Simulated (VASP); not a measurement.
A run of VASP 6.6.1:

Contents of INCAR:

```
SYSTEM = Sr
ALGO = Normal ; EDIFF = 1E-7
EDIFFG = -0.005 ; ENCUT = 600
GGA = PS ; IBRION = 2
ISIF = 3 ; ISMEAR = -1
LASPH = .True. ; LCHARG = .False.
LREAL = .False. ; LWAVE = .False.
NELM = 100 ; NSW = 32
PREC = Accurate ; PSTRESS = 2.8000000000000003
SIGMA = 0.05
```

File KPOINTS:

```
k-points
0
Gamma
  12 12 12
  0 0 0
```

POSCAR

```
Sr
1.0
   -2.3186753838      2.3186753838      2.3186753838
    2.3186753838     -2.3186753838      2.3186753838
    2.3186753838      2.3186753838     -2.3186753838
Sr
1
Direct
    0.0000000000      0.0000000000      0.0000000000
```

Potentials or basis: VASP PAW PBE potentials, release 64 (Sr_sv).

Command:

```sh
$ cat potpaw_PBE.64/Sr_sv/POTCAR > POTCAR
$ mpirun -np 1 vasp_std > vasp.out
```

Hardware: 1 thread of Intel(R) Xeon(R) Platinum 8259CL CPU @ 2.50GHz (Skylake/Cascade Lake), on a shared host.

How long does it take, and how much memory?

It took 36 s on 1 thread of Intel(R) Xeon(R) Platinum 8259CL CPU @ 2.50GHz (Skylake/Cascade Lake), on a shared host, peak memory 0.21 GiB. Counts: scf iterations 20, k points 72, ion steps 2.
